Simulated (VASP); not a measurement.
# NbSi2 (P6_422) in VASP: single point with PBE

Aim: the single point of NbSi2 with PBE.

All numbers are computed with VASP 6.6.1; they aren't measurements. Logs are shortened: lines on timing, memory, paths and dates and some standing lists are left out, and cuts for length are marked.

**1. The cell of the first run**

Symmetry: P6_422, No. 181, hexagonal system. Conventional cell: a = 4.813 Å, b = 4.813 Å, c = 6.614 Å, α = 90.00°, β = 90.00°, γ = 120.00°. Nb (site symmetry 222) has 10 Si at 2.62 to 2.84 Å and 4 Nb at 3.26 Å within 3.5 Å. Within 3.4 Å of Si (site symmetry 2) lie 9 Si at 2.57 to 3.34 Å and 5 Nb at 2.62 to 2.84 Å.

**2. Single point, PBE**

File INCAR:

```
SYSTEM = NbSi2
  ALGO = Normal
  EDIFF = 1E-7
  ENCUT = 520
  GGA = PE
  ISIF = 2
  ISMEAR = 0
  LASPH = .True.
  LCHARG = .False.
  LREAL = .False.
  LWAVE = .False.
  NBANDS = 42
  NELM = 80
  PREC = Accurate
  SIGMA = 0.1
```

File KPOINTS:

```
k-points
0
Gamma
  12 12 6
  0 0 0
```

File POSCAR:

```
NbSi2
1.0
    4.8128056033      0.0000000000      0.0000000000
   -2.4064028016      4.1680119159      0.0000000000
    0.0000000000      0.0000000000      6.6138900576
Nb Si
3 6
Direct
    0.5000000000      0.0000000000      0.0000000000
    0.5000000000      0.5000000000      0.6666666667
    0.0000000000      0.5000000000      0.3333333333
    0.1592278789      0.3184557579      0.0000000000
    0.8407721211      0.1592278789      0.6666666667
    0.6815442421      0.8407721211      0.3333333333
    0.8407721211      0.6815442421      0.0000000000
    0.1592278789      0.8407721211      0.6666666667
    0.3184557579      0.1592278789      0.3333333333
```

Potentials or basis: VASP PAW PBE potentials, release 64 (Nb_sv, Si).

Command:

```console
cat potpaw_PBE.64/Nb_sv/POTCAR potpaw_PBE.64/Si/POTCAR > POTCAR
mpirun -np 1 vasp_std > vasp.out
```

OUTCAR:

```text
SYSTEM = NbSi2
   EDIFF = 1E-7
   ENCUT = 520
   GGA = PE
   ISIF = 2
   ISMEAR = 0
   LASPH = .True.
   LREAL = .False.
   NELM = 80
   PREC = Accurate

 ion  position               nearest neighbor table
   1  0.500  0.000  0.000-   6 2.62   9 2.62   8 2.62   5 2.62   4 2.75   7 2.75   7 2.75   4 2.75
                             4 2.84   7 2.84
   2  0.500  0.500  0.667-   4 2.62   7 2.62   6 2.62   9 2.62   5 2.75   8 2.75   8 2.75   5 2.75
                             8 2.84   5 2.84
   3  0.000  0.500  0.333-   4 2.62   7 2.62   5 2.62   8 2.62   9 2.75   6 2.75   9 2.75   6 2.75
                             6 2.84   9 2.84
   4  0.159  0.318  0.000-   5 2.57   9 2.57   3 2.62   2 2.62   7 2.65   1 2.75   1 2.75   1 2.84
                             7 2.84   7 2.84
   5  0.841  0.159  0.667-   4 2.57   6 2.57   1 2.62   3 2.62   8 2.65   2 2.75   2 2.75   2 2.84
                             8 2.84   8 2.84
   6  0.682  0.841  0.333-   7 2.57   5 2.57   1 2.62   2 2.62   9 2.65   3 2.75   3 2.75   3 2.84
                             9 2.84   9 2.84
   7  0.841  0.682  0.000-   8 2.57   6 2.57   3 2.62   2 2.62   4 2.65   1 2.75   1 2.75   1 2.84
                             4 2.84   4 2.84
   8  0.159  0.841  0.667-   7 2.57   9 2.57   1 2.62   3 2.62   5 2.65   2 2.75   2 2.75   2 2.84
                             5 2.84   5 2.84
   9  0.318  0.159  0.333-   4 2.57   8 2.57   1 2.62   2 2.62   6 2.65   3 2.75   3 2.75   3 2.84
                             6 2.84   6 2.84

  LATTYP: Found a hexagonal cell.
 ALAT       =     4.8128056033
 C/A-ratio  =     1.3742275510

  Lattice vectors:

 A1 = (   4.8128056033,   0.0000000000,   0.0000000000)
 A2 = (  -2.4064028016,   4.1680119159,   0.0000000000)
 A3 = (   0.0000000000,   0.0000000000,   6.6138900576)

Analysis of symmetry for initial positions (statically):
=====================================================================
 Subroutine PRICEL returns:
 Original cell was already a primitive cell.

 Routine SETGRP: Setting up the symmetry group for a
 hexagonal supercell.

 Subroutine GETGRP returns: Found 12 space group operations
 (whereof  4 operations were pure point group operations)
 out of a pool of 24 trial point group operations.

The static configuration has the point symmetry D_2 .
 The point group associated with its full space group is D_6 .

Analysis of symmetry for dynamics (positions and initial velocities):
=====================================================================
 Subroutine PRICEL returns:
 Original cell was already a primitive cell.

 Routine SETGRP: Setting up the symmetry group for a
 hexagonal supercell.

 Subroutine GETGRP returns: Found 12 space group operations
 (whereof  4 operations were pure point group operations)
 out of a pool of 24 trial point group operations.

The dynamic configuration has the point symmetry D_2 .
 The point group associated with its full space group is D_6 .

 Subroutine INISYM returns: Found 12 space group operations
 (whereof  4 operations are pure point group operations),
 and found     1 'primitive' translations

----------------------------------------------------------------------------------------

                                     Primitive cell

  volume of cell :     132.6735

  direct lattice vectors                    reciprocal lattice vectors
     4.812805603  0.000000000  0.000000000     0.207779013  0.119961269  0.000000000
    -2.406402802  4.168011916  0.000000000     0.000000000  0.239922539  0.000000000
     0.000000000  0.000000000  6.613890058     0.000000000  0.000000000  0.151196949

  length of vectors
     4.812805603  4.812805603  6.613890058     0.239922539  0.239922539  0.151196949

  position of ions in fractional coordinates (direct lattice)
     0.500000000  0.000000000  0.000000000
     0.500000000  0.500000000  0.666666667
     0.000000000  0.500000000  0.333333333
     0.159227879  0.318455758  0.000000000
     0.840772121  0.159227879  0.666666667
     0.681544242  0.840772121  0.333333333
     0.840772121  0.681544242  0.000000000
     0.159227879  0.840772121  0.666666667
     0.318455758  0.159227879  0.333333333

  ion indices of the primitive-cell ions
   primitive index   ion index
                 1           1
                 2           2
                 3           3
                 4           4
                 5           5
                 6           6
                 7           7
                 8           8
                 9           9

----------------------------------------------------------------------------------------

 KPOINTS: k-points

Automatic generation of k-mesh.
 Grid dimensions read from file:
 generate k-points for:   12   12    6

 Generating k-lattice:

  Cartesian coordinates                     Fractional coordinates (reciprocal lattice)
     0.017314918  0.009996772  0.000000000     0.083333333 -0.000000000  0.000000000
     0.000000000  0.019993545  0.000000000     0.000000000  0.083333333  0.000000000
     0.000000000  0.000000000  0.025199492     0.000000000  0.000000000  0.166666667

  Length of vectors
     0.019993545  0.019993545  0.025199492

  Shift w.r.t. Gamma in fractional coordinates (k-lattice)
     0.000000000  0.000000000  0.000000000

 Subroutine IBZKPT returns following result:
 ===========================================

 Found     76 irreducible k-points:

 Following reciprocal coordinates:
            Coordinates               Weight
  0.000000  0.000000  0.000000      1.000000
  0.083333  0.000000  0.000000      6.000000
  0.166667  0.000000  0.000000      6.000000
  0.250000  0.000000  0.000000      6.000000
  0.333333  0.000000  0.000000      6.000000
  0.416667  0.000000  0.000000      6.000000
[... 16 lines left out ...]
  0.250000  0.000000  0.166667     12.000000
  0.333333  0.000000  0.166667     12.000000
 [... further k-points ...]
   k-points           NKPTS =     76   k-points in BZ     NKDIM =     76   number of bands    NBANDS=     42
   number of dos      NEDOS =    301   number of ions     NIONS =      9
   total plane-waves  NPLWV =  64800
   dimension x,y,z NGX =    36 NGY =   36 NGZ =   50
   dimension x,y,z NGXF=    72 NGYF=   72 NGZF=  100
   ions per type =               3   6
   NGX,Y,Z   is equivalent  to a cutoff of  12.44, 12.44, 12.57 a.u.
   NGXF,Y,Z  is equivalent  to a cutoff of  24.87, 24.87, 25.14 a.u.
 SYSTEM =  NbSi2
   PREC   = accura    normal or accurate (medium, high low for compatibility)
   ISTART =      0    job   : 0-new  1-cont  2-samecut
   ICHARG =      2    charge: 1-file 2-atom 10-const
   ISPIN  =      1    spin polarized calculation?
   LNONCOLLINEAR =      F non collinear calculations
   LSORBIT =      F    spin-orbit coupling
   LASPH  =      T    aspherical Exc in radial PAW
   ENCUT  =  520.0 eV  38.22 Ry    6.18 a.u.   8.95  8.95 12.30*2*pi/ulx,y,z
   NELM   =     80;   NELMIN=  2; NELMDL= -5     # of ELM steps
   EDIFF  = 0.1E-06   stopping-criterion for ELM
   LREAL  =      F    real-space projection
   EDIFFG = 0.1E-05   stopping-criterion for IOM
   NSW    =      0    number of steps for IOM
   IBRION =     -1    ionic relax: 0-MD 1-quasi-New 2-CG
   NFREE  =      0    steps in history (QN), initial steepest desc. (CG)
   ISIF   =      2    stress and relaxation
   ISYM   =      2    0-nonsym 1-usesym 2-fastsym
   POTIM  = 0.5000    time-step for ionic-motion
   TEBEG  =    0.0;   TEEND  =   0.0 temperature during run
   PSTRESS=    0.0 pullay stress
   NELECT =      63.0000    total number of electrons
   NUPDOWN=      -1.0000    fix difference up-down
   EMIN   =  10.00;   EMAX   =-10.00  energy-range for DOS
   EFERMI =   0.00;   METHOD = LEGACY
   ISMEAR =     0;   SIGMA  =   0.10  broadening in eV -4-tet -1-fermi 0-gaus
   EFERMI_NEDOS =   21; number of points for ismear=-14 and -15
   IALGO  =     38    algorithm
   IMIX   =      4    mixing-type and parameters
     AMIX     =   0.40;   BMIX     =  1.00
     AMIX_MAG =   1.60;   BMIX_MAG =  1.00
  volume/ion in A,a.u.               =      14.74        99.48
  Fermi-wavevector in a.u.,A,eV,Ry     =   1.277204  2.413566 22.194504  1.631250
  Thomas-Fermi vector in A             =   2.409817
   LORBIT       =      0    0 simple, 1 ext, 2 COOP (PROOUT), +10 PAW based schemes
   GGA     = PE    functional components
   LHFCALC =     F    Hartree Fock is set to
   AEXX    =    0.0000 exact exchange contribution
   IVDW    =     0    specifies the selected vdW correction
   LEPSILON=     F    determine dielectric tensor
   LRPA    =     F    only Hartree local field effects (RPA)
 non-spin polarized calculation
 Gauss-broadening in eV      SIGMA  =   0.10
  energy-cutoff  :      520.00
  volume of cell :      132.67
 maximum number of plane-waves:      3600
 NGX is ok and might be reduce to    36

 number of electron      63.0000001 magnetization

 Free energy of the ion-electron system (eV)
  ---------------------------------------------------
  ext. energy  EPLUGINS =         0.00000000
  ---------------------------------------------------
  free energy    TOTEN  =       -68.22487228 eV

  energy without entropy =      -68.20559226  energy(sigma->0) =      -68.21523227

 E-fermi :  11.2957     XC(G=0): -11.9514

 val. band max:       11.2910829870   @ k =   0.1667   0.0000   0.3333
 cond. band min:      11.3099536955   @ k =   0.5000   0.0000   0.0000
 fundamental gap:      0.0188707085
 Fermi energy:        11.2956811549

 k-point     1 :       0.0000    0.0000    0.0000
  band No.  band energies     occupation
      1     -43.3628      2.00000
      2     -43.3275      2.00000
      3     -43.3275      2.00000
      4     -19.5924      2.00000
      5     -19.5924      2.00000
      6     -19.5887      2.00000
[... 34 lines left out ...]
     41      15.1197      0.00000
     42      15.1203      0.00000

 k-point     2 :       0.0833    0.0000    0.0000
  band No.  band energies     occupation
      1     -43.3622      2.00000
      2     -43.3281      2.00000
      3     -43.3275      2.00000
      4     -19.6076      2.00000
      5     -19.5944      2.00000
      6     -19.5746      2.00000
[... 979 lines left out ...]
     41      15.1905      0.00000
     42      15.4821      0.00000

 k-point    24 :       0.3333    0.0000    0.1667
  band No.  band energies     occupation
      1     -43.3543      2.00000
      2     -43.3371      2.00000
      3     -43.3260      2.00000
      4     -19.6419      2.00000
      5     -19.6200      2.00000
      6     -19.5475      2.00000
[... 34 lines left out ...]
     41      15.2249      0.00000
     42      15.5116      0.00000

 [... further k-points ...]
[... 5 lines left out ...]
  --------------------------------------------------------------------------------------
  -------------------------------------------------------------------------------------
  Total       -0.2178195     -0.2178195     -0.2023504     -0.0000000      0.0000000      0.0000000
  in kB       -2.6304081     -2.6304081     -2.4436014     -0.0000000      0.0000000      0.0000000
  external PRESSURE =      -2.5681392 kB  Pullay stress =       0.0000000 kB

 VOLUME and BASIS-vectors are now :
 -----------------------------------------------------------------------------
  energy-cutoff  :      520.00
  volume of cell :      132.67
      direct lattice vectors                 reciprocal lattice vectors
     4.812805603  0.000000000  0.000000000     0.207779013  0.119961269  0.000000000
    -2.406402802  4.168011916  0.000000000     0.000000000  0.239922539  0.000000000
     0.000000000  0.000000000  6.613890058     0.000000000  0.000000000  0.151196949

 POSITION                                       TOTAL-FORCE (eV/Angst)
 -----------------------------------------------------------------------------------
      2.40640      0.00000      0.00000        -0.000000      0.000000      0.000000
      1.20320      2.08401      4.40926        -0.000000      0.000000      0.000000
     -1.20320      2.08401      2.20463        -0.000000      0.000000     -0.000000
     -0.00000      1.32733      0.00000        -0.000000     -0.001739     -0.000000
      3.66331      0.66366      4.40926         0.001506     -0.000869     -0.000000
      1.25690      3.50435      2.20463         0.001506      0.000869      0.000000
      2.40640      2.84068      0.00000         0.000000      0.001739     -0.000000
     -1.25690      3.50435      4.40926        -0.001506      0.000869     -0.000000
      1.14950      0.66366      2.20463        -0.001506     -0.000869     -0.000000
 -----------------------------------------------------------------------------------
    total drift:                               -0.000000     -0.000000      0.000001

  FREE ENERGIE OF THE ION-ELECTRON SYSTEM (eV)
  ---------------------------------------------------
  free  energy   TOTEN  =       -68.2248722845 eV

  energy  without entropy=      -68.2055922620  energy(sigma->0) =      -68.21523227
```

Wall time 8.4 min (1 thread of AMD EPYC 7R13 (Zen 3), shared host); peak memory 0.41 GiB.

Results:

```
Free energy            : -68.2249 eV
Pressure               : -0.3 GPa
Band gap on the k mesh : zero (an odd number of electrons rules out a gap without spin polarisation)
```

Caveat: an odd number of electrons without spin polarisation forces a metal; a magnetic or distorted state may lie lower.
